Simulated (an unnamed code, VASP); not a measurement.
**Two plane-wave programs on B**

The input INCAR:

```
SYSTEM = B
ALGO     = Normal         ! electronic algorithm
EDIFF    = 1E-6           ! SCF threshold, eV
ENCUT    = 520            ! plane-wave cutoff, eV
ISIF     = 2              ! what is computed and relaxed
ISMEAR   = -1             ! smearing method
LASPH    = .True.         ! aspherical terms in the spheres
LCHARG   = .False.        ! write CHGCAR
LREAL    = .False.        ! projectors in reciprocal space
LWAVE    = .False.        ! write WAVECAR
NBANDS   = 10             ! bands
NELM     = 100            ! most SCF steps
PREC     = Accurate       ! precision mode
SIGMA    = 0.1            ! smearing width, eV
```

The input KPOINTS:

```
k-points
0
Gamma
  15 15 15
  0 0 0
```

File POSCAR:

```
B
1.0
    0.0000000000      2.0785132717      2.0785132717
    2.0785132717      0.0000000000      2.0785132717
    2.0785132717      2.0785132717      0.0000000000
B
2
Direct
    0.1250000000      0.1250000000      0.1250000000
    0.8750000000      0.8750000000      0.8750000000
```

Input for the unnamed code:

```yaml
crystal:
  lattice:
    - [0.0, 2.0785132717, 2.0785132717]
    - [2.0785132717, 0.0, 2.0785132717]
    - [2.0785132717, 2.0785132717, 0.0]
  atoms:
    - { symbol: B, position: [0.125, 0.125, 0.125] }
    - { symbol: B, position: [0.875, 0.875, 0.875] }
hamiltonian:
  xc: lda
  pseudopotentials:
    kind: paw
    paw:
      B: "pseudopotentials/B.paw"
basis:
  ecutwfc: 420
  fft_grid_basis: typed
kpoints:
  mp_grid: { grid: [15, 15, 15], shift: [0, 0, 0] }
magnetization:
  spin_polarized: false
scf:
  occupations: { method: fermi_dirac, width: 0.1 }
  lower_state_search: "off"
output:
  stress: true
  write_density: true
  write_potential: true
  elf: true
  volumetric_format: npy
```

Alike in both runs: task single point; functional LDA; k mesh 15 × 15 × 15; occupations fermi-dirac, width 0.1 eV; no spin polarisation.

|  | VASP | unnamed code |
| --- | --- | --- |
| version | VASP 6.6.1 | unnamed code |
| potentials or method | VASP PAW LDA potentials, release 64 (B), cutoff 520 eV | plane waves (420 eV) with PAW, scalar-relativistic |
| valence electrons in the cell | 6 | 6 |

VASP gave:

```
pressure (GPa) : -17.6
```

**Question.** Which values does the unnamed code return?

**Answer.** Pressure (GPa): -17.7.

LDA's correlation is that of Perdew and Zunger in VASP and of Perdew and Wang (1992) in the unnamed code.
